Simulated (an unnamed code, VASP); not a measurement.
**Ti in VASP and in the unnamed code**

```
CELL_PARAMETERS angstrom
0.11560 2.05515 2.05515
2.17075 0.00000 2.17075
2.05515 2.05515 0.11560
ATOMIC_POSITIONS crystal
Ti 0.00000 0.00000 0.00000
```

Change from the starting cell: strain +0.1125 x Voigt [0, 0, 0, 0, 1, 0], atoms carried along.

Alike in both runs: task single point; functional r2SCAN; k mesh 26 × 26 × 26; occupations gaussian, width 0.15 eV; no spin polarisation.

|  | VASP | unnamed code |
| --- | --- | --- |
| version | VASP 6.6.1 | unnamed code |
| potentials or method | VASP PAW PBE potentials, release 64 (Ti_sv) | scalar-relativistic, plane waves, PAW |
| plane-wave cutoff (eV) | 520 | 500 |
| valence electrons in the cell | 12 | 12 |

```csv
,VASP,unnamed code,unnamed code less VASP
gap on the k mesh at the Fermi level (eV),none,none,-
pressure (GPa),0.7,0.3,-0.41
"traceless stress, the component that is largest in VASP (GPa)",-7.32,-7.26,+0.052
```

VASP's potentials were made for PBE, not for r2SCAN. A gap of «none» marks a metal or a gap that the smearing closes.

How long it took:

|  | VASP | unnamed code |
| --- | --- | --- |
| wall time | not given | 62 s |
| run on | 1 core | 1 thread |
| processor | AMD EPYC 7R13 | Intel Xeon Platinum 8175M (Skylake/Cascade Lake) |
| launch command | `mpirun -np 1 vasp_std > vasp.out` | `dft run input.yaml --threads 1 --pin off --max-ram 2560MiB --backend cpu --events-out ev --progress --plain --runs-dir out` |

Each run was timed once on a host shared with other jobs, which can slow it. A run may also have computed things that aren't shown. The unnamed code was a development build. These times show the scale of the cost.
